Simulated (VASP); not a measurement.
Runs of VASP 6.6.1 on Ca. The structure is that of space group Im-3m (No. 229), or close to it. The cells are those of the table. This isn't the form of Ca at room conditions, which is fcc.

| cell | k mesh | gap on the mesh (eV) | pressure (GPa) |
| --- | --- | --- | --- |
| a = 3.831 Å, angles 109.5°, 1 atom | 14 × 14 × 14 | none | 0.1 |
| a = 3.753 Å, angles 109.5°, 1 atom | 14 × 14 × 14 | none | (a) |
| a = 3.906 Å, angles 109.5°, 1 atom | 14 × 14 × 14 | none | -0.9 |
| a = 3.880 Å, angles 109.5°, 1 atom | 6 × 6 × 6 | none | -0.5 |
| a = 3.792 Å, angles 109.5°, 1 atom | 14 × 14 × 14 | none | (b) |

Alike in all rows: task single point; level r2SCAN; potentials or basis VASP PAW PBE potentials, release 64 (Ca_sv); no spin polarisation; cutoff (eV) 520; smearing gaussian 0.1 eV.

**Question.** Fill in the values left out.

**Answer.** (a) 1.3; (b) 0.6.

Caveats: the PAW data sets were made with another functional, which shifts forces and pressure a little.

A gap of «none» marks levels without a gap at the run's occupations.

Cost: 5 timed runs behind this (r2SCAN single point) needed 34 s to 3.2 min of wall time each (median 2 min), on one MPI rank of various AMD EPYC and Intel Xeon processors. Launch command: `mpirun -np 1 vasp_std > vasp.out`. The hosts were shared, so the times are rough.
